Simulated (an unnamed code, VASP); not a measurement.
## Two plane-wave programs on Ba3C

```xyz
4
Lattice="5.0723 0.0000 0.0000 0.0000 5.0723 0.0000 0.0000 0.0000 5.0723" Properties=species:S:1:pos:R:3 pbc="T T T"
Ba    0.0000    2.5361    2.5361
Ba    2.5361    0.0000    2.5361
Ba    2.5361    2.5361    0.0000
C     0.0000    0.0000    0.0000
```

Alike in both runs: functional PBE; k mesh 10 × 10 × 10; occupations gaussian, width 0.1 eV; no spin polarisation.

The unnamed code relaxed the structure, and its values are those at the end. VASP's run is a single point on that final structure, the one shown.

|  | VASP | unnamed code |
| --- | --- | --- |
| version | VASP 6.6.1 | unnamed code |
| potentials or method | VASP PAW PBE potentials, release 64 (Ba_sv, C) | scalar-relativistic, plane waves, PAW |
| plane-wave cutoff (eV) | 520 | 420 |
| valence electrons in the cell | 34 | 34 |

|  | VASP | unnamed code | unnamed code less VASP |
| --- | --- | --- | --- |
| gap on the k mesh at the Fermi level (eV) | none | none | - |
| pressure (GPa) | 0.8 | 0.0 | -0.79 |

A gap of «none» marks a metal or a gap that the smearing closes. The functional is the same, so the differences come from potentials, cutoffs and numerics.

Neither program's run includes spin-orbit coupling.

Time and hardware:

|  | unnamed code | VASP |
| --- | --- | --- |
| wall time | 25 s | not given |
| run on | 1 thread | 1 core |
| processor | Arm Neoverse V1 | virtual AMD Turin |
| launch command | `dft run input.yaml --threads 1 --pin off --max-ram 2560MiB --backend cpu --events-out ev --progress --plain --runs-dir out` | `mpirun -np 1 vasp_std > vasp.out` |

Each run was timed once on a shared host, so it is rough. The unnamed code's time covers its whole relaxation, of 2 steps. The unnamed code was a development build. These times show the scale of the cost.
